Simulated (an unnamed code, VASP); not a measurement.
GaS2: VASP beside the unnamed code

```xyz
6
Lattice="3.5641 2.0578 3.5384 -3.5641 2.0578 3.5384 0.0000 -4.1155 3.5384" Properties=species:S:1:pos:R:3 pbc="T T T"
Ga    0.0000    0.0000    7.0782
Ga    0.0000    0.0000    3.5370
S     0.0000    0.0000    5.3076
S     0.0000    2.0578    3.5384
S    -1.7821   -1.0289    3.5384
S     1.7821   -1.0289    3.5384
```

Alike in both runs: task single point; functional PBE; k mesh 3 × 3 × 3; occupations gaussian, width 0.1 eV; no spin polarisation.

|  | VASP | unnamed code |
| --- | --- | --- |
| version | VASP 6.6.1 | unnamed code |
| potentials or method | VASP PAW PBE potentials, release 64 (Ga_d, S) | scalar-relativistic, plane waves, PAW |
| plane-wave cutoff (eV) | 520 | 420 |
| valence electrons in the cell | 50 | 50 |

VASP gave:

| Property | Result |
| --- | --- |
| gap on the k mesh at the Fermi level (eV) | none |
| rms of the force components (eV/Å) | 4.638 |

What did the unnamed code give for the same quantities?

gap on the k mesh at the Fermi level (eV): none; rms of the force components (eV/Å): 4.675.

Atom by atom the forces differ by 0.038 eV/Å (rms over components). A gap of «none» marks a metal or a gap that the smearing closes.

The k mesh is coarse, so the values compare programs but aren't converged.

Time and hardware:

- unnamed code: 2.1 s of wall time on 1 thread of an Intel Xeon Platinum 8488C (Sapphire Rapids), started by `dft run input.yaml --threads 1 --pin off --max-ram 2560MiB --backend cpu --events-out ev --progress --plain --runs-dir out`.

Each run was timed once on a shared host, so it is rough. A time includes anything else that the run computed. The unnamed code was a development build.
